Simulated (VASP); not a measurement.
Set up this calculation in VASP 6.6.1, as the native input.

* Task: single point
* Functional: PBE
* Potentials or basis: VASP PAW PBE potentials, release 64 (Si, Ru_pv)
* Cutoff: 500 eV
* k mesh: 8 × 4 × 4
* Occupations: gaussian, width 0.2 eV
* Spin: no spin polarisation
* Dipole correction: no
* Further INCAR settings: ALGO = Normal; EDIFF = 1e-06; NBANDS = 46

The structure of SiRu lies in POSCAR:

```
SiRu
1.0
    0.0003392910     -2.9343911409     -0.0003175674
   -5.8687415755      0.0006622610      0.0001913524
    0.0001977416     -0.0006231913     -5.8687397093
Si Ru
4 4
Direct
    0.4999984566      0.7500052062      0.7499986922
    0.5000040564      0.7499965559      0.2500017408
    0.4999962262      0.2500030791      0.7500011625
    0.4999983402      0.2500009934      0.2499977125
    0.9998535304      0.9999724307      1.0000236598
    0.9999888774      1.0000232866      0.5000224323
    1.0000093797      0.4999745479      0.9999775981
    1.0001511333      0.5000239001      0.4999770020
```

One way to write it, as run:

INCAR

```
SYSTEM = SiRu
ALGO = Normal
EDIFF = 1E-6
ENCUT = 500
GGA = PE
GGA_COMPAT = .False.
ISIF = 2
ISMEAR = 0
LASPH = .True.
LCHARG = .False.
LREAL = .False.
LWAVE = .False.
NBANDS = 46
NELM = 120
PREC = Accurate
SIGMA = 0.2
```

KPOINTS

```
k-points
0
Gamma
  8 4 4
  0 0 0
```

Potentials or basis: VASP PAW PBE potentials, release 64 (Si, Ru_pv).

Launch:

```bash
$ cat potpaw_PBE.64/Si/POTCAR potpaw_PBE.64/Ru_pv/POTCAR > POTCAR
$ mpirun -np 1 vasp_std > vasp.out
```

It gave:

```json
{"Pressure": "0.0 GPa", "Band gap on the k mesh": "zero (bands 36 and 37 overlap by 1.27 eV)"}
```

Run time: 7.7 min on 1 thread of Intel Xeon 8259CL (shared host), peak memory 0.36 GiB.
